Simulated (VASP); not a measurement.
# Be2Co (Fmmm) in VASP: settings compared, part 2 of 2

VASP 6.6.1.

**5. Single point, PBE, collinear spin, ferromagnetic start**

File INCAR:

```
  PREC = Accurate
  ENCUT = 600
  EDIFF = 1E-6
  ISMEAR = -5
  SIGMA = 0.1
  LREAL = False
  LASPH = True
  NELM = 200
  ALGO = Normal
  ISIF = 2
  LWAVE = False
  LCHARG = False
  ISPIN = 2
  MAGMOM = 0 0 1.19
  LORBIT = 11
  LMAXMIX = 4
  GGA = PE
  NELECT = 13.1
  NBANDS = 18
  GGA_COMPAT = False
```

File KPOINTS:

```
Automatic mesh
0
Gamma
  6 6 6
```

File POSCAR:

```
Be2Co
1.0
    0.0000000000      1.9194920000      5.3325430000
    1.3384940000      0.0000000000      5.3325430000
    1.3384940000      1.9194920000      0.0000000000
Be Co
2 1
Direct
    0.3360580000      0.3360580000      0.6639420000
    0.6639420000      0.6639420000      0.3360580000
    0.0000000000      0.0000000000      0.0000000000
```

Potentials or basis: VASP PAW PBE potentials, release 64 (Be, Co).

Run with:

```console
> cat potpaw_PBE.64/Be/POTCAR potpaw_PBE.64/Co/POTCAR > POTCAR
> mpirun -np 1 vasp_std > vasp.out
```

OUTCAR:

```text
PREC = Accurate
   ENCUT = 600
   EDIFF = 1E-6
   ISMEAR = -5
   LREAL = False
   LASPH = True
   NELM = 200
   ISIF = 2
   ISPIN = 2
   LORBIT = 11
   GGA = PE
   NELECT = 13.1

 ion  position               nearest neighbor table
   1  0.336  0.336  0.664-   3 2.20   3 2.20   2 2.27   2 2.27   3 2.60   3 2.60
   2  0.664  0.664  0.336-   3 2.20   3 2.20   1 2.27   1 2.27   3 2.60   3 2.60
   3  0.000  0.000  0.000-   2 2.20   2 2.20   1 2.20   1 2.20   1 2.60   2 2.60   2 2.60   1 2.60

  LATTYP: Found a face centered orthorhombic cell.
 ALAT       =     2.6769880000
 B/A-ratio  =     1.4340684381
 C/A-ratio  =     3.9839872274

  Lattice vectors:

 A1 = (   0.0000000000,   1.9194920000,   5.3325430000)
 A2 = (   1.3384940000,   0.0000000000,   5.3325430000)
 A3 = (   1.3384940000,   1.9194920000,   0.0000000000)

Analysis of symmetry for initial positions (statically):
=====================================================================
[... 1210 lines left out ...]
     18      29.8751      0.00000

 [... further k-points ...]

------------------------ aborting loop because EDIFF is reached ----------------------------------------

  FORCE on cell =-STRESS in cart. coord.  units (eV):
  Direction    XX          YY          ZZ          XY          YZ          ZX
  --------------------------------------------------------------------------------------
  -------------------------------------------------------------------------------------
  Total        1.1216977      0.8335965      0.5295492      0.0000000      0.0000000      0.0000000
  in kB       65.5872330     48.7415562     30.9634837      0.0000000      0.0000000      0.0000000
  external PRESSURE =      48.4307576 kB  Pullay stress =       0.0000000 kB

 VOLUME and BASIS-vectors are now :
 -----------------------------------------------------------------------------
  energy-cutoff  :      600.00
  volume of cell :       27.40
      direct lattice vectors                 reciprocal lattice vectors
     0.000000000  1.919492000  5.332543000    -0.373554159  0.260485587  0.093763895
     1.338494000  0.000000000  5.332543000     0.373554159 -0.260485587  0.093763895
     1.338494000  1.919492000  0.000000000     0.373554159  0.260485587 -0.093763895

 POSITION                                       TOTAL-FORCE (eV/Angst)
 -----------------------------------------------------------------------------------
      1.33849      1.91949      3.58409        -0.000000      0.000000      0.007801
      1.33849      1.91949      7.08100        -0.000000      0.000000     -0.007801
      0.00000      0.00000      0.00000         0.000000     -0.000000     -0.000000
 -----------------------------------------------------------------------------------
    total drift:                                0.000000     -0.000000      0.000000

  FREE ENERGIE OF THE ION-ELECTRON SYSTEM (eV)
  ---------------------------------------------------
  free  energy   TOTEN  =       -13.8107447640 eV

  energy  without entropy=      -13.8107447640  energy(sigma->0) =      -13.81074476

 total charge

# of ion       s       p       d       tot
------------------------------------------
    1        0.411   0.661   0.000   1.072
    2        0.411   0.661   0.000   1.072
    3        0.511   0.616   7.425   8.552
--------------------------------------------------
tot          1.333   1.938   7.425  10.695

 magnetization (x)

# of ion       s       p       d       tot
------------------------------------------
    1       -0.001  -0.013   0.000  -0.014
    2       -0.001  -0.013   0.000  -0.014
    3        0.001  -0.012   0.843   0.832
--------------------------------------------------
tot         -0.001  -0.038   0.843   0.804
```

stdout:

```text
POSCAR found type information on POSCAR BeCo
 POSCAR found :  2 types and       3 ions
 scaLAPACK will be used
 LDA part: xc-table for (Slater+PW92), standard interpolation
 POSCAR, INCAR and KPOINTS ok, starting setup
 FFT: planning ... GRIDC
 FFT: planning ... GRID_SOFT
 FFT: planning ... GRID
 WAVECAR not read
 entering main loop
 the old and the new charge density differ
 old charge density:    13.00000 new   13.10000
    0.159E+01
 -----------------------------------------------------------------------------
|                                                                             |
|           W    W    AA    RRRRR   N    N  II  N    N   GGGG   !!!           |
|           W    W   A  A   R    R  NN   N  II  NN   N  G    G  !!!           |
|           W    W  A    A  R    R  N N  N  II  N N  N  G       !!!           |
|           W WW W  AAAAAA  RRRRR   N  N N  II  N  N N  G  GGG   !            |
|           WW  WW  A    A  R   R   N   NN  II  N   NN  G    G                |
|           W    W  A    A  R    R  N    N  II  N    N   GGGG   !!!           |
|                                                                             |
|     Tetrahedron method does not include variations of the Fermi             |
|     occupations, so forces and stress will be inaccurate. We suggest        |
|     using a different smearing scheme ISMEAR = 1 or 2 for metals in         |
|     relaxations.                                                            |
|                                                                             |
 -----------------------------------------------------------------------------
```

Wall time 64 s (1 thread of Intel Xeon 8481C, shared host); peak memory 0.26 GiB.

What came out:

```
Free energy                                           : -13.8107 eV
Largest force                                         : 0.008 eV/Å
Net moment                                            : 0.79 μB per cell
Site moments                                          : Be -0.01; Co +0.83 μB
Valence electrons inside the program's atomic spheres : Be 1.07; Co 8.55
```

Forces on the atoms (eV/Å):
```
Be   0.000  0.000  0.008
Be   0.000  0.000 -0.008
Co   0.000  0.000  0.000
```

Caveat: the k points lie up to 0.49 Å⁻¹ apart; the cell carries a net charge on a neutralising background, which shifts energy and pressure; the cell is charged against a uniform background, so pressure and absolute levels hang on convention; tetrahedron occupations give inexact forces and stress in metals.

**6. Single point, PBE, collinear spin, ferromagnetic start**

This run uses another cell than the first one, of 7.67 Å³/atom.

File INCAR:

```
ALGO = Normal
EDIFF = 1E-6
ENCUT = 600
GGA = PE
GGA_COMPAT = False
ISIF = 2
ISMEAR = 0
ISPIN = 2
LASPH = True
LCHARG = True
LELF = True
LMAXMIX = 4
LORBIT = 11
LREAL = False
LVHAR = True
LWAVE = False
MAGMOM = 0 0 1.19
NBANDS = 18
NELM = 200
PREC = Accurate
SIGMA = 0.1
```

File KPOINTS:

```
k-points
0
Gamma
  6 6 6
```

File POSCAR:

```
Be2Co
1.0
    0.0000000000      1.8111151707      5.0314612022
    1.2629210173      0.0000000000      5.0314612022
    1.2629210173      1.8111151707      0.0000000000
Be Co
2 1
Direct
    0.3360580000      0.3360580000      0.6639420000
    0.6639420000      0.6639420000      0.3360580000
    0.0000000000      0.0000000000      0.0000000000
```

Potentials or basis: VASP PAW PBE potentials, release 64 (Be, Co).

Run with:

```console
> cat potpaw_PBE.64/Be/POTCAR potpaw_PBE.64/Co/POTCAR > POTCAR
> mpirun -np 1 vasp_std > vasp.out
```

OUTCAR:

```text
EDIFF = 1E-6
   ENCUT = 600
   GGA = PE
   ISIF = 2
   ISMEAR = 0
   ISPIN = 2
   LASPH = True
   LORBIT = 11
   LREAL = False
   NELM = 200
   PREC = Accurate

 ion  position               nearest neighbor table
   1  0.336  0.336  0.664-   3 2.08   3 2.08   2 2.14   2 2.14   3 2.45   3 2.45
   2  0.664  0.664  0.336-   3 2.08   3 2.08   1 2.14   1 2.14   3 2.45   3 2.45
   3  0.000  0.000  0.000-   2 2.08   2 2.08   1 2.08   1 2.08   1 2.45   2 2.45   2 2.45   1 2.45

  LATTYP: Found a face centered orthorhombic cell.
 ALAT       =     2.5258420346
 B/A-ratio  =     1.4340684381
 C/A-ratio  =     3.9839872274

  Lattice vectors:

 A1 = (   0.0000000000,   1.8111151707,   5.0314612022)
 A2 = (   1.2629210173,   0.0000000000,   5.0314612022)
 A3 = (   1.2629210173,   1.8111151707,   0.0000000000)

Analysis of symmetry for initial positions (statically):
=====================================================================
 Subroutine PRICEL returns:
 Original cell was already a primitive cell.

 Routine SETGRP: Setting up the symmetry group for a
 face centered orthorhombic supercell.

 Subroutine GETGRP returns: Found  8 space group operations
 (whereof  8 operations were pure point group operations)
 out of a pool of  8 trial point group operations.

The static configuration has the point symmetry D_2h.

Analysis of symmetry for dynamics (positions and initial velocities):
=====================================================================
 Subroutine PRICEL returns:
 Original cell was already a primitive cell.

 Routine SETGRP: Setting up the symmetry group for a
 face centered orthorhombic supercell.

 Subroutine GETGRP returns: Found  8 space group operations
 (whereof  8 operations were pure point group operations)
 out of a pool of  8 trial point group operations.

The dynamic configuration has the point symmetry D_2h.

Analysis of structural, dynamic, and magnetic symmetry:
=====================================================================
 Subroutine PRICEL returns:
 Original cell was already a primitive cell.

 Routine SETGRP: Setting up the symmetry group for a
 face centered orthorhombic supercell.

 Subroutine GETGRP returns: Found  8 space group operations
 (whereof  8 operations were pure point group operations)
 out of a pool of  8 trial point group operations.

The overall configuration has the point symmetry D_2h.

 Subroutine INISYM returns: Found  8 space group operations
 (whereof  8 operations are pure point group operations),
 and found     1 'primitive' translations

----------------------------------------------------------------------------------------

                                     Primitive cell

  volume of cell :      23.0169

  direct lattice vectors                    reciprocal lattice vectors
     0.000000000  1.811115171  5.031461202    -0.395907577  0.276073001  0.099374710
     1.262921017  0.000000000  5.031461202     0.395907577 -0.276073001  0.099374710
     1.262921017  1.811115171  0.000000000     0.395907577  0.276073001 -0.099374710

  length of vectors
     5.347498480  5.187540007  2.207964596     0.492782350  0.492782350  0.492782350

  position of ions in fractional coordinates (direct lattice)
     0.336058000  0.336058000  0.663942000
     0.663942000  0.663942000  0.336058000
[... 77 lines left out ...]
   ENCUT  =  600.0 eV  44.10 Ry    6.64 a.u.  10.68 10.36  4.41*2*pi/ulx,y,z
   NELM   =    200;   NELMIN=  2; NELMDL= -5     # of ELM steps
   EDIFF  = 0.1E-05   stopping-criterion for ELM
   LREAL  =      F    real-space projection
   EDIFFG = 0.1E-04   stopping-criterion for IOM
   NSW    =      0    number of steps for IOM
   IBRION =     -1    ionic relax: 0-MD 1-quasi-New 2-CG
   NFREE  =      0    steps in history (QN), initial steepest desc. (CG)
   ISIF   =      2    stress and relaxation
   ISYM   =      2    0-nonsym 1-usesym 2-fastsym
   POTIM  = 0.5000    time-step for ionic-motion
   TEBEG  =    0.0;   TEEND  =   0.0 temperature during run
   PSTRESS=    0.0 pullay stress
   NELECT =      13.0000    total number of electrons
   NUPDOWN=      -1.0000    fix difference up-down
   EMIN   =  10.00;   EMAX   =-10.00  energy-range for DOS
   EFERMI =   0.00;   METHOD = LEGACY
   ISMEAR =     0;   SIGMA  =   0.10  broadening in eV -4-tet -1-fermi 0-gaus
   EFERMI_NEDOS =   21; number of points for ismear=-14 and -15
   IALGO  =     38    algorithm
   IMIX   =      4    mixing-type and parameters
     AMIX     =   0.40;   BMIX     =  1.00
     AMIX_MAG =   1.60;   BMIX_MAG =  1.00
  volume/ion in A,a.u.               =       7.67        51.78
  Fermi-wavevector in a.u.,A,eV,Ry     =   1.353237  2.557247 24.915669  1.831250
  Thomas-Fermi vector in A             =   2.480509
   LORBIT       =     11    0 simple, 1 ext, 2 COOP (PROOUT), +10 PAW based schemes
   GGA     = PE    functional components
   LHFCALC =     F    Hartree Fock is set to
   AEXX    =    0.0000 exact exchange contribution
   IVDW    =     0    specifies the selected vdW correction
   LEPSILON=     F    determine dielectric tensor
   LRPA    =     F    only Hartree local field effects (RPA)
 spin polarized calculation
 Gauss-broadening in eV      SIGMA  =   0.10
  energy-cutoff  :      600.00
  volume of cell :       23.02
 maximum number of plane-waves:       778
 NGX is ok and might be reduce to    48

 number of electron      12.9999998 magnetization       0.5747229

 Free energy of the ion-electron system (eV)
  ---------------------------------------------------
  ext. energy  EPLUGINS =         0.00000000
  ---------------------------------------------------
  free energy    TOTEN  =       -14.18365924 eV

  energy without entropy =      -14.17447700  energy(sigma->0) =      -14.17906812

 E-fermi :   9.9141     XC(G=0): -12.3621

 val. band max:        9.9120678659   @ k =   0.5000   0.3333   0.0000
 cond. band min:       9.9595503622   @ k =  -0.1667   0.5000   0.3333
 fundamental gap:      0.0474824963
 Fermi energy:         9.9141199774

 spin component 1

 k-point     1 :       0.0000    0.0000    0.0000
  band No.  band energies     occupation
      1      -1.2081      1.00000
      2       2.7377      1.00000
      3       4.1242      1.00000
      4       6.3539      1.00000
      5       6.9696      1.00000
      6       8.7068      1.00000
[... 493 lines left out ...]
     17      34.4035      0.00000
     18      34.5657      0.00000

 [... further k-points ...]

 spin component 2

 k-point     1 :       0.0000    0.0000    0.0000
  band No.  band energies     occupation
      1      -1.1939      1.00000
      2       2.8275      1.00000
      3       4.0962      1.00000
      4       6.9055      1.00000
      5       7.3458      1.00000
      6       9.4392      1.00000
[... 493 lines left out ...]
     17      34.5215      0.00000
     18      34.6495      0.00000

 [... further k-points ...]

------------------------ aborting loop because EDIFF is reached ----------------------------------------

  FORCE on cell =-STRESS in cart. coord.  units (eV):
  Direction    XX          YY          ZZ          XY          YZ          ZX
  --------------------------------------------------------------------------------------
  -------------------------------------------------------------------------------------
  Total        5.3670347      5.9206941      4.9261990      0.0000000      0.0000000      0.0000000
  in kB      373.5928888    412.1324602    342.9068427      0.0000000      0.0000000      0.0000000
  external PRESSURE =     376.2107306 kB  Pullay stress =       0.0000000 kB

 VOLUME and BASIS-vectors are now :
 -----------------------------------------------------------------------------
  energy-cutoff  :      600.00
  volume of cell :       23.02
      direct lattice vectors                 reciprocal lattice vectors
     0.000000000  1.811115171  5.031461202    -0.395907577  0.276073001  0.099374710
     1.262921017  0.000000000  5.031461202     0.395907577 -0.276073001  0.099374710
     1.262921017  1.811115171  0.000000000     0.395907577  0.276073001 -0.099374710

 POSITION                                       TOTAL-FORCE (eV/Angst)
 -----------------------------------------------------------------------------------
      1.26292      1.81112      3.38173         0.000000      0.000000     -0.574373
      1.26292      1.81112      6.68120         0.000000      0.000000      0.574373
      0.00000      0.00000      0.00000         0.000000      0.000000     -0.000000
 -----------------------------------------------------------------------------------
    total drift:                                0.000000     -0.000000      0.000000

  FREE ENERGIE OF THE ION-ELECTRON SYSTEM (eV)
  ---------------------------------------------------
  free  energy   TOTEN  =       -14.1836592386 eV

  energy  without entropy=      -14.1744770034  energy(sigma->0) =      -14.17906812

 total charge

# of ion       s       p       d       tot
------------------------------------------
    1        0.453   0.798   0.000   1.251
    2        0.453   0.798   0.000   1.251
    3        0.595   0.792   7.555   8.942
--------------------------------------------------
tot          1.500   2.389   7.555  11.444

 magnetization (x)

# of ion       s       p       d       tot
------------------------------------------
    1       -0.002  -0.006   0.000  -0.008
    2       -0.002  -0.006   0.000  -0.008
    3        0.001  -0.005   0.585   0.581
--------------------------------------------------
tot         -0.003  -0.018   0.585   0.565
```

Run time: 75 s. Hardware: 1 thread of Intel Xeon 8481C, shared host; peak memory 0.23 GiB.

Results:

```yaml
Free_energy: -14.1837 eV
Pressure: 37.6 GPa
Largest_force: 0.574 eV/Å
Net_moment: 0.57 μB per cell
Site_moments: Be -0.01; Co +0.58 μB
Valence_electrons_inside_the_program's_atomic_spheres: Be 1.25; Co 8.94
```

Forces in eV/Å, atoms in the order of the input:
```
Be   0.000  0.000 -0.574
Be   0.000  0.000  0.574
Co   0.000  0.000  0.000
```

Caveat: the k points lie up to 0.52 Å⁻¹ apart.

**7. Overview**

| level | cell | k mesh | smearing | gap on the mesh (eV) | pressure (GPa) | moment (μB) | largest force (eV/Å) |
| --- | --- | --- | --- | --- | --- | --- | --- |
| PBE | a = 5.667, b = 5.498, c = 2.340 Å, angles 82.0, 73.9, 24.1°, 3 atoms | 2 × 1 × 6 | methfessel-paxton 0.272114 eV | none | 2.3 | 1.69 | 0.60 |
| PBE | a = 5.667, b = 5.498, c = 2.340 Å, angles 82.0, 73.9, 24.1°, 3 atoms | 6 × 6 × 6 | tetrahedron | none | -1.4 | 0.80 | 0.01 |
| PBE+D3(BJ) | a = 5.667, b = 5.498, c = 2.340 Å, angles 82.0, 73.9, 24.1°, 3 atoms | 5 × 5 × 5 | gaussian 0.1 eV | none | -9.3 | 0.00 | 0.24 |
| PBE | a = 5.347, b = 5.188, c = 2.208 Å, angles 82.0, 73.9, 24.1°, 3 atoms | 6 × 6 × 6 | gaussian 0.1 eV | none | 37.6 | 0.57 | 0.57 |

Alike in all rows: task single point; potentials or basis VASP PAW PBE potentials, release 64 (Be, Co); spin collinear, ferromagnetic start; cutoff (eV) 600.

Caveats: all runs use coarse meshes; tetrahedron occupations give inexact forces and stress in metals (at least some runs).

Absolute energies hang on the potentials; compare differences alone.

The gap in the log of VASP goes by the Fermi energy; the results here count the filled bands.